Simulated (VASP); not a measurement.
# P in VASP: notebook

Runs on P. Level: r2SCAN. Tasks: single point.

Everything below comes from runs of VASP 6.6.1. Logs are shortened: lines on timing, memory, paths and dates and some standing lists are left out, and cuts for length are marked.

## 1. The cell of the first run

The cell holds a slab with vacuum, 4 atoms: a = 3.283 Å, b = 34.728 Å, c = 4.706 Å, α = 90.00°, β = 90.00°, γ = 90.00°.

## 2. Single point, r2SCAN (uniaxial strain along c: +1.5 %, then relaxed in part)

POSCAR reads:

```
P
1.0
    3.2831644239      0.0000000000      0.0000000000
    0.0000000000     34.7276726660      0.0000000000
    0.0000000000      0.0000000000      4.7056699739
P
4
Direct
    0.0000000000      0.9701523613      0.5935437164
    0.0000000000      0.0298476387      0.4064562836
    0.5000000000      0.0298476387      0.0935437164
    0.5000000000      0.9701523613      0.9064562836
```

INCAR.step1 reads:

```
SYSTEM = P
PREC = Accurate ; ENCUT = 520
ISMEAR = 0 ; SIGMA = 0.02
LREAL = .False. ; LASPH = .True.
NELM = 80 ; NBANDS = 18
GGA = PE ; ALGO = Normal
EDIFF = 1E-4 ; LWAVE = .True.
LCHARG = .False.
```

INCAR.step2 reads:

```
SYSTEM = P
PREC = Accurate ; ENCUT = 520
EDIFF = 1E-6 ; ISMEAR = 0
SIGMA = 0.02 ; LREAL = .False.
LASPH = .True. ; NELM = 80
ALGO = Normal ; ISIF = 2
LWAVE = .False. ; LCHARG = .False.
METAGGA = R2SCAN ; LMIXTAU = .True.
NBANDS = 18 ; ISTART = 1
```

KPOINTS reads:

```
regular mesh
0
Gamma
  8 1 6
  0 0 0
```

Potentials or basis: VASP PAW PBE potentials, release 64 (P).

On the command line:

```
$ cat potpaw_PBE.64/P/POTCAR > POTCAR
$ cp INCAR.step1 INCAR
$ mpirun -np 1 vasp_std > vasp.out
$ cp INCAR.step2 INCAR
$ mpirun -np 1 vasp_std > vasp.out
```

OUTCAR:

```text
SYSTEM = P
   PREC = Accurate
   ENCUT = 520
   EDIFF = 1E-6
   ISMEAR = 0
   LREAL = .False.
   LASPH = .True.
   NELM = 80
   ISIF = 2
   METAGGA = R2SCAN
   ISTART = 1

 ion  position               nearest neighbor table
   1  0.000  0.970  0.594-   4 2.21   4 2.21   2 2.25
   2  0.000  0.030  0.406-   3 2.21   3 2.21   1 2.25
   3  0.500  0.030  0.094-   2 2.21   2 2.21   4 2.25
   4  0.500  0.970  0.906-   1 2.21   1 2.21   3 2.25

  LATTYP: Found a simple orthorhombic cell.
 ALAT       =     3.2831644239
 B/A-ratio  =     1.4332727108
 C/A-ratio  =    10.5775002961

  Lattice vectors:

 A1 = (  -3.2831644239,   0.0000000000,   0.0000000000)
 A2 = (   0.0000000000,   0.0000000000,   4.7056699739)
 A3 = (   0.0000000000,  34.7276726660,   0.0000000000)

Analysis of symmetry for initial positions (statically):
=====================================================================
 Subroutine PRICEL returns:
 Original cell was already a primitive cell.

 Routine SETGRP: Setting up the symmetry group for a
 simple orthorhombic supercell.

 Subroutine GETGRP returns: Found  8 space group operations
 (whereof  4 operations were pure point group operations)
 out of a pool of  8 trial point group operations.

The static configuration has the point symmetry C_2h.
 The point group associated with its full space group is D_2h.

Analysis of symmetry for dynamics (positions and initial velocities):
=====================================================================
 Subroutine PRICEL returns:
 Original cell was already a primitive cell.

 Routine SETGRP: Setting up the symmetry group for a
 simple orthorhombic supercell.

 Subroutine GETGRP returns: Found  8 space group operations
 (whereof  4 operations were pure point group operations)
 out of a pool of  8 trial point group operations.

The dynamic configuration has the point symmetry C_2h.
 The point group associated with its full space group is D_2h.

 Subroutine INISYM returns: Found  8 space group operations
 (whereof  4 operations are pure point group operations),
 and found     1 'primitive' translations

----------------------------------------------------------------------------------------

                                     Primitive cell

  volume of cell :     536.5248

  direct lattice vectors                    reciprocal lattice vectors
     3.283164424  0.000000000  0.000000000     0.304584197  0.000000000  0.000000000
     0.000000000 34.727672666  0.000000000     0.000000000  0.028795480  0.000000000
     0.000000000  0.000000000  4.705669974     0.000000000  0.000000000  0.212509591

  length of vectors
     3.283164424 34.727672666  4.705669974     0.304584197  0.028795480  0.212509591

  position of ions in fractional coordinates (direct lattice)
     0.000000000  0.970152361  0.593543716
     0.000000000  0.029847639  0.406456284
     0.500000000  0.029847639  0.093543716
     0.500000000  0.970152361  0.906456284

  ion indices of the primitive-cell ions
   primitive index   ion index
                 1           1
                 2           2
                 3           3
                 4           4

----------------------------------------------------------------------------------------

 KPOINTS: regular mesh

Automatic generation of k-mesh.
 Grid dimensions read from file:
 generate k-points for:    8    1    6

 Generating k-lattice:

  Cartesian coordinates                     Fractional coordinates (reciprocal lattice)
     0.038073025  0.000000000  0.000000000     0.125000000  0.000000000  0.000000000
     0.000000000  0.028795480  0.000000000     0.000000000  1.000000000  0.000000000
     0.000000000  0.000000000  0.035418265     0.000000000  0.000000000  0.166666667

  Length of vectors
     0.038073025  0.028795480  0.035418265

  Shift w.r.t. Gamma in fractional coordinates (k-lattice)
     0.000000000  0.000000000  0.000000000

 Subroutine IBZKPT returns following result:
 ===========================================

 Found     20 irreducible k-points:

 Following reciprocal coordinates:
            Coordinates               Weight
  0.000000  0.000000  0.000000      1.000000
  0.125000  0.000000  0.000000      2.000000
  0.250000  0.000000  0.000000      2.000000
  0.375000  0.000000  0.000000      2.000000
  0.500000  0.000000  0.000000      1.000000
  0.000000  0.000000  0.166667      2.000000
[... 12 lines left out ...]
  0.375000  0.000000  0.500000      2.000000
  0.500000  0.000000  0.500000      1.000000
   k-points           NKPTS =     20   k-points in BZ     NKDIM =     20   number of bands    NBANDS=     18
   number of dos      NEDOS =    301   number of ions     NIONS =      4
   total plane-waves  NPLWV = 233280
   dimension x,y,z NGX =    24 NGY =  270 NGZ =   36
   dimension x,y,z NGXF=    48 NGYF=  540 NGZF=   72
   ions per type =               4
   NGX,Y,Z   is equivalent  to a cutoff of  12.15, 12.93, 12.72 a.u.
   NGXF,Y,Z  is equivalent  to a cutoff of  24.31, 25.85, 25.44 a.u.
 SYSTEM =  P
   PREC   = accura    normal or accurate (medium, high low for compatibility)
   ISTART =      1    job   : 0-new  1-cont  2-samecut
   ICHARG =      0    charge: 1-file 2-atom 10-const
   ISPIN  =      1    spin polarized calculation?
   LNONCOLLINEAR =      F non collinear calculations
   LSORBIT =      F    spin-orbit coupling
   LASPH  =      T    aspherical Exc in radial PAW
   ENCUT  =  520.0 eV  38.22 Ry    6.18 a.u.   6.10 64.57  8.75*2*pi/ulx,y,z
   NELM   =     80;   NELMIN=  2; NELMDL=  0     # of ELM steps
   EDIFF  = 0.1E-05   stopping-criterion for ELM
   LREAL  =      F    real-space projection
   EDIFFG = 0.1E-04   stopping-criterion for IOM
   NSW    =      0    number of steps for IOM
   IBRION =     -1    ionic relax: 0-MD 1-quasi-New 2-CG
   NFREE  =      0    steps in history (QN), initial steepest desc. (CG)
   ISIF   =      2    stress and relaxation
   ISYM   =      2    0-nonsym 1-usesym 2-fastsym
   POTIM  = 0.5000    time-step for ionic-motion
   TEBEG  =    0.0;   TEEND  =   0.0 temperature during run
   PSTRESS=    0.0 pullay stress
   NELECT =      20.0000    total number of electrons
   NUPDOWN=      -1.0000    fix difference up-down
   EMIN   =  10.00;   EMAX   =-10.00  energy-range for DOS
   EFERMI =   0.00;   METHOD = LEGACY
   ISMEAR =     0;   SIGMA  =   0.02  broadening in eV -4-tet -1-fermi 0-gaus
   EFERMI_NEDOS =   21; number of points for ismear=-14 and -15
   IALGO  =     38    algorithm
   IMIX   =      4    mixing-type and parameters
     AMIX     =   0.40;   BMIX     =  1.00
     AMIX_MAG =   1.60;   BMIX_MAG =  1.00
  volume/ion in A,a.u.               =     134.13       905.16
  Fermi-wavevector in a.u.,A,eV,Ry     =   0.546875  1.033444  4.069128  0.299072
  Thomas-Fermi vector in A             =   1.576878
   LORBIT       =      0    0 simple, 1 ext, 2 COOP (PROOUT), +10 PAW based schemes
   METAGGA = R2SCAN    functional components
   LHFCALC =     F    Hartree Fock is set to
   AEXX    =    0.0000 exact exchange contribution
   IVDW    =     0    specifies the selected vdW correction
   LEPSILON=     F    determine dielectric tensor
   LRPA    =     F    only Hartree local field effects (RPA)
 non-spin polarized calculation
 Gauss-broadening in eV      SIGMA  =   0.02
  energy-cutoff  :      520.00
  volume of cell :      536.52
 maximum number of plane-waves:     14522
   NGX = 13   NGY =129   NGZ = 17

 number of electron      20.0000000 magnetization

 Free energy of the ion-electron system (eV)
  ---------------------------------------------------
  ext. energy  EPLUGINS =         0.00000000
  ---------------------------------------------------
  free energy    TOTEN  =       -35.78549468 eV

  energy without entropy =      -35.78549468  energy(sigma->0) =      -35.78549468

 E-fermi :  -3.5868     XC(G=0):  -1.7169

 val. band max:       -3.6762215794   @ k =   0.0000   0.0000   0.0000
 cond. band min:      -2.5012587214   @ k =   0.0000   0.0000   0.0000
 fundamental gap:      1.1749628580
 Fermi energy:        -3.5867896592

 k-point     1 :       0.0000    0.0000    0.0000
  band No.  band energies     occupation
      1     -19.4505      2.00000
      2     -16.9032      2.00000
      3     -13.4191      2.00000
      4      -9.6673      2.00000
      5      -8.5385      2.00000
      6      -8.3506      2.00000
[... 10 lines left out ...]
     17       1.6976      0.00000
     18       1.8347      0.00000

 k-point     2 :       0.1250    0.0000    0.0000
  band No.  band energies     occupation
      1     -19.2531      2.00000
      2     -16.6959      2.00000
      3     -13.4879      2.00000
      4      -9.5261      2.00000
      5      -8.7194      2.00000
      6      -8.2061      2.00000
[... 10 lines left out ...]
     17       1.8792      0.00000
     18       1.9141      0.00000

 k-point     3 :       0.2500    0.0000    0.0000
  band No.  band energies     occupation
      1     -18.6673      2.00000
      2     -16.0767      2.00000
      3     -13.9415      2.00000
      4     -10.0102      2.00000
      5      -9.3813      2.00000
      6      -9.1571      2.00000
[... 10 lines left out ...]
     17       2.3464      0.00000
     18       2.5616      0.00000

 k-point     4 :       0.3750    0.0000    0.0000
  band No.  band energies     occupation
      1     -17.7171      2.00000
      2     -15.0676      2.00000
      3     -15.0551      2.00000
      4     -11.9152      2.00000
      5      -9.5336      2.00000
      6      -8.8249      2.00000
[... 291 lines left out ...]
      4     -12.4036      2.00000
      5      -9.3416      2.00000
      6      -9.3416      2.00000
[... 10 lines left out ...]
     17       3.2823      0.00000
     18       3.2823      0.00000

 k-point    19 :       0.3750    0.0000    0.5000
  band No.  band energies     occupation
      1     -16.7533      2.00000
      2     -16.7533      2.00000
      3     -13.2806      2.00000
      4     -13.2806      2.00000
      5      -9.5374      2.00000
      6      -9.5374      2.00000
[... 10 lines left out ...]
     17       3.4431      0.00000
     18       3.4431      0.00000

 k-point    20 :       0.5000    0.0000    0.5000
  band No.  band energies     occupation
      1     -16.1299      2.00000
      2     -16.1299      2.00000
      3     -14.0689      2.00000
      4     -14.0689      2.00000
      5      -8.9280      2.00000
      6      -8.9280      2.00000
[... 10 lines left out ...]
     17       3.3799      0.00000
     18       3.3799      0.00000

------------------------ aborting loop because EDIFF is reached ----------------------------------------

  FORCE on cell =-STRESS in cart. coord.  units (eV):
  Direction    XX          YY          ZZ          XY          YZ          ZX
  --------------------------------------------------------------------------------------
  -------------------------------------------------------------------------------------
  Total       -0.3531229     -0.2570964     -0.7763023      0.0000000      0.0000000      0.0000000
  in kB       -1.0545002     -0.7677445     -2.3182040      0.0000000      0.0000000      0.0000000
  external PRESSURE =      -1.3801496 kB  Pullay stress =       0.0000000 kB

 VOLUME and BASIS-vectors are now :
 -----------------------------------------------------------------------------
  energy-cutoff  :      520.00
  volume of cell :      536.52
      direct lattice vectors                 reciprocal lattice vectors
     3.283164424  0.000000000  0.000000000     0.304584197  0.000000000  0.000000000
     0.000000000 34.727672666  0.000000000     0.000000000  0.028795480  0.000000000
     0.000000000  0.000000000  4.705669974     0.000000000  0.000000000  0.212509591

 POSITION                                       TOTAL-FORCE (eV/Angst)
 -----------------------------------------------------------------------------------
      0.00000     33.69113      2.79302         0.000000      0.057683      0.078774
      0.00000      1.03654      1.91265        -0.000000     -0.057683     -0.078774
      1.64158      1.03654      0.44019         0.000000     -0.057683      0.078774
      1.64158     33.69113      4.26548        -0.000000      0.057683     -0.078774
 -----------------------------------------------------------------------------------
    total drift:                                0.000000      0.000000     -0.000000

  FREE ENERGIE OF THE ION-ELECTRON SYSTEM (eV)
  ---------------------------------------------------
  free  energy   TOTEN  =       -35.7854946813 eV

  energy  without entropy=      -35.7854946813  energy(sigma->0) =      -35.78549468
```

It took 50 min on 1 thread of Intel Xeon 8259CL, shared host; peak memory 0.67 GiB.

What came out:

| Item | Value |
| --- | --- |
| Free energy | -35.7855 eV |
| Largest force | 0.098 eV/Å |
| Band gap on the k mesh | 1.17 eV |

Forces in eV/Å, atoms in the order of the input:
```
P    0.000  0.058  0.079
P    0.000 -0.058 -0.079
P    0.000 -0.058  0.079
P    0.000  0.058 -0.079
```

Caveat: the cell differs from its parent crystal (uniaxial strain along c: +1.5 %, then relaxed in part); there is no dipole correction, which matters where the two faces differ; the PAW data sets were made with another functional, which shifts forces and pressure a little.

## 3. Single point, r2SCAN (biaxial strain in the a-b plane: +1.5 %, then relaxed in part)

POSCAR reads:

```
P
1.0
    3.3398423145      0.0000000000      0.0000000000
    0.0000000000     35.3814795550      0.0000000000
    0.0000000000      0.0000000000      4.5946092061
P
4
Direct
    0.0000000000      0.9705424851      0.5908796571
    0.0000000000      0.0294575149      0.4091203429
    0.5000000000      0.0294575149      0.0908796571
    0.5000000000      0.9705424851      0.9091203429
```

Changes to INCAR.step1 since step 2:

```diff
@@ -4,3 +4,3 @@
 LREAL = .False. ; LASPH = .True.
-NELM = 80 ; NBANDS = 18
+NELM = 100 ; NBANDS = 18
 GGA = PE ; ALGO = Normal
```

INCAR.step2 reads:

```
SYSTEM = P
PREC = Accurate ; ENCUT = 520
EDIFF = 1E-7 ; ISMEAR = 0
SIGMA = 0.02 ; LREAL = .False.
LASPH = .True. ; NELM = 100
ALGO = Normal ; ISIF = 2
LWAVE = .False. ; LCHARG = .True.
METAGGA = R2SCAN ; LMIXTAU = .True.
LELF = .True. ; LVHAR = .True.
NBANDS = 18 ; ISTART = 1
```

KPOINTS reads:

```
Automatic mesh
0
Gamma
  8 1 6
  0 0 0
```

Potentials or basis: VASP PAW PBE potentials, release 64 (P).

On the command line:

```
$ cat potpaw_PBE.64/P/POTCAR > POTCAR
$ cp INCAR.step1 INCAR
$ mpirun -np 1 vasp_std > vasp.out
$ cp INCAR.step2 INCAR
$ mpirun -np 1 vasp_std > vasp.out
```

Run time: 14 min. Hardware: 1 thread of Intel Xeon 6975P-C (Granite Rapids), shared host; peak memory 0.74 GiB.

The run converged. Its results:

```
Free energy            : -35.7755 eV
Largest force          : 0.093 eV/Å
Band gap on the k mesh : 1.17 eV
```

Forces in eV/Å, atoms in the order of the input:
```
P    0.000  0.061  0.070
P    0.000 -0.061 -0.070
P    0.000 -0.061  0.070
P    0.000  0.061 -0.070
```

Levels at points of the mesh, in eV from the valence-band top:
```
           k point  band 8  band 9  band 10  band 11  band 12  band 13
(0.00, 0.00, 0.00)   -2.15   -1.65     0.00     1.17     1.63     2.69
(0.50, 0.00, 0.00)   -2.88   -2.04    -2.04     1.52     1.52     2.50
(0.00, 0.00, 0.50)   -3.00   -1.40    -1.40     2.16     2.16     3.77
(0.50, 0.00, 0.50)   -4.75   -1.19    -1.19     2.63     2.63     4.17
```

Caveat: the cell differs from its parent crystal (biaxial strain in the a-b plane: +1.5 %, then relaxed in part); there is no dipole correction, which matters where the two faces differ; the PAW data sets were made with another functional, which shifts forces and pressure a little.

(Continued in part 2 of 2.)
